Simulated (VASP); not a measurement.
# BeCr (P1) in VASP: notebook

BeCr is run at these levels: PBE; tasks: single point.

Everything below comes from runs of VASP 6.6.1. Logs are shortened: lines on timing, memory, paths and dates and some standing lists are left out, and cuts for length are marked.

### 1 The cell of the first run

The typed cell holds 2 atoms: a = 3.385 Å, b = 3.367 Å, c = 3.518 Å, α = 58.74°, β = 56.95°, γ = 59.83°.

### 2 Single point, PBE, collinear spin, ferromagnetic start

File INCAR:

```
PREC = Accurate ; ENCUT = 600
EDIFF = 1E-6 ; ISMEAR = -1
SIGMA = 0.15 ; LREAL = False
LASPH = True ; NELM = 200
ALGO = Normal ; ISIF = 2
LWAVE = False ; LCHARG = True
ISPIN = 2 ; MAGMOM = 1 0
LORBIT = 11 ; LMAXMIX = 4
GGA = PE ; LELF = True
LVHAR = True ; NBANDS = 18
GGA_COMPAT = False
```

File KPOINTS:

```
Automatic mesh
0
Gamma
  3 3 3
```

File POSCAR:

```
BeCr
1.0
   -2.4715160000      0.0792610000      2.3116940000
   -0.0548930000      2.4245340000      2.3360630000
   -2.5227410000      2.4513910000      0.0280360000
Cr Be
1 1
Direct
    0.6266740000      0.6209860000      0.0160290000
    0.8612790000      0.9118170000      0.2365670000
```

Potentials or basis: VASP PAW PBE potentials, release 64 (Cr_pv, Be).

The run is started by

```bash
$ cat potpaw_PBE.64/Cr_pv/POTCAR potpaw_PBE.64/Be/POTCAR > POTCAR
$ mpirun -np 1 vasp_std > vasp.out
```

OUTCAR:

```text
PREC = Accurate
   ENCUT = 600
   EDIFF = 1E-6
   ISMEAR = -1
   LREAL = False
   LASPH = True
   NELM = 200
   ISIF = 2
   ISPIN = 2
   LORBIT = 11
   GGA = PE

 ion  position               nearest neighbor table
   1  0.627  0.621  0.016-   2 1.94   2 2.08   2 2.11   2 2.17
   2  0.861  0.912  0.237-   1 1.94   1 2.08   1 2.11   1 2.17

  LATTYP: Found a triclinic cell.
 ALAT       =     3.3672791239
 B/A-ratio  =     1.3720334727
 C/A-ratio  =     1.0001057096
 COS(alpha) =     0.0145653442
 COS(beta)  =     0.4947602376
 COS(gamma) =     0.7018891220

  Lattice vectors:

 A1 = (  -0.0548930000,   2.4245340000,   2.3360630000)
 A2 = (  -0.0036680000,   0.0524040000,   4.6197210000)
 A3 = (   2.4166230000,   2.3452730000,   0.0243690000)

Analysis of symmetry for initial positions (statically):
=====================================================================
 Subroutine PRICEL returns:
 Original cell was already a primitive cell.

 Routine SETGRP: Setting up the symmetry group for a
 triclinic supercell.

 Subroutine GETGRP returns: Found  1 space group operations
 (whereof  1 operations were pure point group operations)
 out of a pool of  2 trial point group operations.

The static configuration has the point symmetry C_1 .

Analysis of symmetry for dynamics (positions and initial velocities):
=====================================================================
 Subroutine PRICEL returns:
 Original cell was already a primitive cell.

 Routine SETGRP: Setting up the symmetry group for a
 triclinic supercell.

 Subroutine GETGRP returns: Found  1 space group operations
 (whereof  1 operations were pure point group operations)
 out of a pool of  2 trial point group operations.

The dynamic configuration has the point symmetry C_1 .

Analysis of structural, dynamic, and magnetic symmetry:
=====================================================================
 Subroutine PRICEL returns:
 Original cell was already a primitive cell.

 Routine SETGRP: Setting up the symmetry group for a
 triclinic supercell.

 Subroutine GETGRP returns: Found  1 space group operations
 (whereof  1 operations were pure point group operations)
 out of a pool of  2 trial point group operations.

The overall configuration has the point symmetry C_1 .

 Subroutine INISYM returns: Found  1 space group operations
 (whereof  1 operations are pure point group operations),
 and found     1 'primitive' translations

----------------------------------------------------------------------------------------

                                     Primitive cell

  volume of cell :      27.3467

  direct lattice vectors                    reciprocal lattice vectors
    -2.471516000  0.079261000  2.311694000    -0.206921489 -0.215445843  0.218742915
    -0.054893000  2.424534000  2.336063000     0.207141410  0.210720267  0.214237442
    -2.522741000  2.451391000  0.028036000    -0.198181598  0.206486032 -0.218962925

  length of vectors
     3.385055804  3.367279124  3.517716021     0.370245697  0.364977090  0.360357031

  position of ions in fractional coordinates (direct lattice)
     0.626674000  0.620986000  0.016029000
     0.861279000  0.911817000  0.236567000

  ion indices of the primitive-cell ions
   primitive index   ion index
                 1           1
                 2           2

----------------------------------------------------------------------------------------

 KPOINTS: Automatic mesh

Automatic generation of k-mesh.
 Grid dimensions read from file:
 generate k-points for:    3    3    3

 Generating k-lattice:

  Cartesian coordinates                     Fractional coordinates (reciprocal lattice)
    -0.068973830 -0.071815281  0.072914305     0.333333333  0.000000000  0.000000000
     0.069047137  0.070240089  0.071412481     0.000000000  0.333333333  0.000000000
    -0.066060533  0.068828677 -0.072987642     0.000000000  0.000000000  0.333333333

  Length of vectors
     0.123415232  0.121659030  0.120119010

  Shift w.r.t. Gamma in fractional coordinates (k-lattice)
     0.000000000  0.000000000  0.000000000

 Subroutine IBZKPT returns following result:
 ===========================================

 Found     14 irreducible k-points:

 Following reciprocal coordinates:
            Coordinates               Weight
  0.000000  0.000000  0.000000      1.000000
  0.333333  0.000000 -0.000000      2.000000
 -0.000000  0.333333  0.000000      2.000000
  0.333333  0.333333 -0.000000      2.000000
 -0.333333  0.333333  0.000000      2.000000
 -0.000000 -0.000000  0.333333      2.000000
  0.333333 -0.000000  0.333333      2.000000
 -0.333333 -0.000000  0.333333      2.000000
  0.000000  0.333333  0.333333      2.000000
  0.333333  0.333333  0.333333      2.000000
 -0.333333  0.333333  0.333333      2.000000
 -0.000000 -0.333333  0.333333      2.000000
  0.333333 -0.333333  0.333333      2.000000
 -0.333333 -0.333333  0.333333      2.000000
   k-points           NKPTS =     14   k-points in BZ     NKDIM =     14   number of bands    NBANDS=     18
   number of dos      NEDOS =    301   number of ions     NIONS =      2
   total plane-waves  NPLWV =  21952
   dimension x,y,z NGX =    28 NGY =   28 NGZ =   28
   dimension x,y,z NGXF=    56 NGYF=   56 NGZF=   56
   ions per type =               1   1
   NGX,Y,Z   is equivalent  to a cutoff of  13.75, 13.82, 13.23 a.u.
   NGXF,Y,Z  is equivalent  to a cutoff of  27.50, 27.65, 26.47 a.u.
 SYSTEM =  unknown system
   PREC   = accura    normal or accurate (medium, high low for compatibility)
   ISTART =      0    job   : 0-new  1-cont  2-samecut
   ICHARG =      2    charge: 1-file 2-atom 10-const
   ISPIN  =      2    spin polarized calculation?
   LNONCOLLINEAR =      F non collinear calculations
   LSORBIT =      F    spin-orbit coupling
   LASPH  =      T    aspherical Exc in radial PAW
   ENCUT  =  600.0 eV  44.10 Ry    6.64 a.u.   6.76  6.73  7.03*2*pi/ulx,y,z
   NELM   =    200;   NELMIN=  2; NELMDL= -5     # of ELM steps
   EDIFF  = 0.1E-05   stopping-criterion for ELM
   LREAL  =      F    real-space projection
   EDIFFG = 0.1E-04   stopping-criterion for IOM
   NSW    =      0    number of steps for IOM
   IBRION =     -1    ionic relax: 0-MD 1-quasi-New 2-CG
   NFREE  =      0    steps in history (QN), initial steepest desc. (CG)
   ISIF   =      2    stress and relaxation
   ISYM   =      2    0-nonsym 1-usesym 2-fastsym
   POTIM  = 0.5000    time-step for ionic-motion
   TEBEG  =    0.0;   TEEND  =   0.0 temperature during run
   PSTRESS=    0.0 pullay stress
   NELECT =      14.0000    total number of electrons
   NUPDOWN=      -1.0000    fix difference up-down
   EMIN   =  10.00;   EMAX   =-10.00  energy-range for DOS
   EFERMI =   0.00;   METHOD = LEGACY
   ISMEAR =    -1;   SIGMA  =   0.15  broadening in eV -4-tet -1-fermi 0-gaus
   EFERMI_NEDOS =   21; number of points for ismear=-14 and -15
   IALGO  =     38    algorithm
   IMIX   =      4    mixing-type and parameters
     AMIX     =   0.40;   BMIX     =  1.00
     AMIX_MAG =   1.60;   BMIX_MAG =  1.00
  volume/ion in A,a.u.               =      13.67        92.27
  Fermi-wavevector in a.u.,A,eV,Ry     =   1.309631  2.474844 23.335807  1.715133
  Thomas-Fermi vector in A             =   2.440217
   LORBIT       =     11    0 simple, 1 ext, 2 COOP (PROOUT), +10 PAW based schemes
   GGA     = PE    functional components
   LHFCALC =     F    Hartree Fock is set to
   AEXX    =    0.0000 exact exchange contribution
   IVDW    =     0    specifies the selected vdW correction
   LEPSILON=     F    determine dielectric tensor
   LRPA    =     F    only Hartree local field effects (RPA)
 spin polarized calculation
  energy-cutoff  :      600.00
  volume of cell :       27.35
 maximum number of plane-waves:       918
   NGX = 13   NGY = 13   NGZ = 13

 number of electron      14.0000000 magnetization       0.0003070

 number of electron      14.0000000 magnetization      -0.0009641

 Free energy of the ion-electron system (eV)
  ---------------------------------------------------
  ext. energy  EPLUGINS =         0.00000000
  ---------------------------------------------------
  free energy    TOTEN  =        -9.12987261 eV

  energy without entropy =       -8.91138005  energy(sigma->0) =       -9.02062633

 E-fermi :   4.8131     XC(G=0): -10.6466

 val. band max:        4.7777023237   @ k =   0.3333  -0.3333   0.3333
 cond. band min:       4.8203289383   @ k =   0.3333  -0.0000   0.3333
 fundamental gap:      0.0426266146
 Fermi energy:         4.8131302419

 spin component 1

 k-point     1 :       0.0000    0.0000    0.0000
  band No.  band energies     occupation
      1     -37.7785      1.00000
      2     -37.7340      1.00000
      3     -37.6521      1.00000
      4      -1.7819      1.00000
      5       3.4936      0.99985
      6       3.5583      0.99977
[... 10 lines left out ...]
     17      19.2656      0.00000
     18      22.9423      0.00000
[... 253 lines left out ...]
 k-point    14 :      -0.3333   -0.3333    0.3333
  band No.  band energies     occupation
      1     -37.8130      1.00000
      2     -37.7616      1.00000
      3     -37.6714      1.00000
      4       2.2395      1.00000
      5       2.7548      1.00000
      6       3.9266      0.99730
[... 10 lines left out ...]
     17      23.1434      0.00000
     18      24.4811      0.00000
 Fermi energy:         4.8131302419

 spin component 2

 k-point     1 :       0.0000    0.0000    0.0000
  band No.  band energies     occupation
      1     -37.7796      1.00000
      2     -37.7349      1.00000
      3     -37.6528      1.00000
      4      -1.7821      1.00000
      5       3.4932      0.99985
      6       3.5578      0.99977
[... 10 lines left out ...]
     17      19.2654      0.00000
     18      22.9421      0.00000
[... 253 lines left out ...]
 k-point    14 :      -0.3333   -0.3333    0.3333
  band No.  band energies     occupation
      1     -37.8141      1.00000
      2     -37.7625      1.00000
      3     -37.6722      1.00000
      4       2.2391      1.00000
      5       2.7543      1.00000
      6       3.9262      0.99730
[... 10 lines left out ...]
     17      23.1432      0.00000
     18      24.4809      0.00000

------------------------ aborting loop because EDIFF is reached ----------------------------------------

  FORCE on cell =-STRESS in cart. coord.  units (eV):
  Direction    XX          YY          ZZ          XY          YZ          ZX
  --------------------------------------------------------------------------------------
  -------------------------------------------------------------------------------------
  Total        0.9275232      0.9430860      0.3661759      1.2304228      1.5285830      0.5045680
  in kB       54.3412560     55.2530461     21.4533297     72.0873857     89.5558430     29.5613760
  external PRESSURE =      43.6825439 kB  Pullay stress =       0.0000000 kB

 VOLUME and BASIS-vectors are now :
 -----------------------------------------------------------------------------
  energy-cutoff  :      600.00
  volume of cell :       27.35
      direct lattice vectors                 reciprocal lattice vectors
    -2.471516000  0.079261000  2.311694000    -0.206921489 -0.215445843  0.218742915
    -0.054893000  2.424534000  2.336063000     0.207141410  0.210720267  0.214237442
    -2.522741000  2.451391000  0.028036000    -0.198181598  0.206486032 -0.218962925

 POSITION                                       TOTAL-FORCE (eV/Angst)
 -----------------------------------------------------------------------------------
     -1.62336      1.59457      2.89979         0.733453      0.480379      1.168963
     -2.77551      2.85892      4.12771        -0.733453     -0.480379     -1.168963
 -----------------------------------------------------------------------------------
    total drift:                                0.000024      0.000016      0.000082

  FREE ENERGIE OF THE ION-ELECTRON SYSTEM (eV)
  ---------------------------------------------------
  free  energy   TOTEN  =        -9.1298726068 eV

  energy  without entropy=       -8.9113800469  energy(sigma->0) =       -9.02062633

 total charge

# of ion       s       p       d       tot
------------------------------------------
    1        0.333   6.227   4.243  10.804
    2        0.611   0.739   0.000   1.350
--------------------------------------------------
tot          0.944   6.966   4.243  12.154

 magnetization (x)

# of ion       s       p       d       tot
------------------------------------------
    1       -0.000  -0.000  -0.001  -0.001
    2        0.000  -0.000   0.000  -0.000
--------------------------------------------------
tot          0.000  -0.000  -0.001  -0.001
```

Run time: 21 s. Hardware: 1 thread of Intel Xeon Platinum 8559C (Emerald Rapids), shared host; peak memory 0.17 GiB.

What came out:

* Free energy: -9.1299 eV
* Pressure: 4.4 GPa
* Largest force: 1.461 eV/Å
* Band gap on the k mesh: zero (filled and empty bands overlap)
* Net moment: 0.00 μB per cell
* Valence electrons inside the program's atomic spheres: Cr 10.80; Be 1.35

Forces on the atoms (eV/Å):
```
Cr   0.733  0.480  1.169
Be  -0.733 -0.480 -1.169
```

Levels at points of the mesh, in eV from the Fermi level:
Spin up:
```
           k point  band 4  band 5  band 6  band 7  band 8  band 9  band 10  band 11
(0.00, 0.00, 0.00)   -6.60   -1.32   -1.25   -1.02    0.35    0.60     8.03     9.70
```
Spin down:
| k point | band 4 | band 5 | band 6 | band 7 | band 8 | band 9 | band 10 | band 11 |
| --- | --- | --- | --- | --- | --- | --- | --- | --- |
| (0.00, 0.00, 0.00) | -6.60 | -1.32 | -1.26 | -1.02 | 0.35 | 0.60 | 8.03 | 9.70 |

Caveat: the k points lie up to 0.78 Å⁻¹ apart; an empty level that is flat over the whole mesh marks a ghost state of the potentials, not a band; the moments typed at the start vanished in this run; forces of over 1 eV/Å act on the atoms, so gaps and moduli don't describe the material at rest.

### 3 Single point, PBE, collinear spin, ferromagnetic start

File INCAR:

```
PREC = Accurate ; ENCUT = 600
EDIFF = 1E-6 ; ISMEAR = -1
SIGMA = 0.15 ; LREAL = F
LASPH = T ; NELM = 200
ALGO = Normal ; ISIF = 2
LWAVE = F ; LCHARG = F
ISPIN = 2 ; MAGMOM = 6 0
LORBIT = 11 ; LMAXMIX = 4
GGA = PE ; NBANDS = 18
GGA_COMPAT = F
```

KPOINTS is that of step 2.

POSCAR is that of step 2.

Potentials or basis: VASP PAW PBE potentials, release 64 (Cr_pv, Be).

The run is started by

```bash
$ cat potpaw_PBE.64/Cr_pv/POTCAR potpaw_PBE.64/Be/POTCAR > POTCAR
$ mpirun -np 1 vasp_std > vasp.out
```

Run time: 13 s. Hardware: 1 thread of Intel Xeon Platinum 8559C (Emerald Rapids), shared host; peak memory 0.17 GiB.

The run converged. Its results:

```yaml
Free_energy: -9.2548 eV
Pressure: 16.0 GPa
Largest_force: 1.431 eV/Å
Net_moment: 2.81 μB per cell
Site_moments: Cr +2.63; Be +0.07 μB
Valence_electrons_inside_the_program's_atomic_spheres: Cr 10.84; Be 1.31
```

Forces in eV/Å, atoms in the order of the input:
```
Cr   0.603  0.502  1.197
Be  -0.603 -0.502 -1.197
```

Stress tensor (GPa, compression positive):
```
19.13  8.36  3.11
 8.36 17.69 10.37
 3.11 10.37 11.05
```

Levels at points of the mesh, in eV from the Fermi level:
Spin up:
```
           k point  band 5  band 6  band 7  band 8  band 9  band 10  band 11  band 12  band 13  band 14
(0.00, 0.00, 0.00)   -2.00   -1.92   -1.68   -0.49   -0.29     6.90     9.34     9.73     9.91    12.18
```
Spin down:
| k point | band 4 | band 5 | band 6 | band 7 | band 8 | band 9 |
| --- | --- | --- | --- | --- | --- | --- |
| (0.00, 0.00, 0.00) | -6.49 | -0.32 | -0.19 | 0.10 | 1.93 | 2.29 |

Caveat: the k points lie up to 0.78 Å⁻¹ apart; an empty level that is flat over the whole mesh marks a ghost state of the potentials, not a band; forces of over 1 eV/Å act on the atoms, so gaps and moduli don't describe the material at rest.

The gap in the log of VASP goes by the Fermi energy; the results here count the filled bands.